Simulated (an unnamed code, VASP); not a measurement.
# ZrRh3 in VASP and in the unnamed code

```
Zr Rh
1.0
     3.87615    0.00000    0.00000
     0.00000    3.87615    0.00000
     0.00000    0.00000    3.87615
Zr Rh
1 3
Direct
  0.00000 0.00000 0.00000
  0.00000 0.50000 0.50000
  0.50000 0.00000 0.50000
  0.50000 0.50000 0.00000
```

Alike in both runs: functional LDA; k mesh 12 × 12 × 12; occupations gaussian, width 0.1 eV; no spin polarisation.

The unnamed code relaxed the structure, and its values are those at the end. VASP's run is a single point on that final structure, the one shown.

```csv
,VASP,unnamed code
version,VASP 6.6.1,unnamed code
potentials or method,"VASP PAW LDA potentials, release 64 (Zr_sv, Rh_pv)","scalar-relativistic, plane waves, PAW"
plane-wave cutoff (eV),520,420
valence electrons in the cell,57,63
```

```csv
,VASP,unnamed code,unnamed code less VASP
gap on the k mesh at the Fermi level (eV),none,none,-
pressure (GPa),0.7,0.0,-0.74
```

LDA's correlation is that of Perdew and Zunger in VASP and of Perdew and Wang (1992) in the unnamed code. A gap of «none» marks a metal or a gap that the smearing closes. VASP's potentials hold 57 valence electrons a cell and the unnamed code's 63, so a difference there can come from the potentials and not from the codes.

Cost of the runs:

|  | VASP | unnamed code |
| --- | --- | --- |
| wall time | not given | 26 s |
| run on | 1 core | 1 thread |
| processor | Intel Xeon 6975P-C (Granite Rapids) | Intel Xeon Platinum 8488C (Sapphire Rapids) |
| launch command | `mpirun -np 1 vasp_std > vasp.out` | `dft run input.yaml --threads 1 --pin off --max-ram 3072MiB --backend cpu --events-out ev --progress --plain --runs-dir out` |

Each time is that of a single run on a shared host, so it is rough. The unnamed code's time covers its whole relaxation, of 4 steps. The unnamed code was a development build.
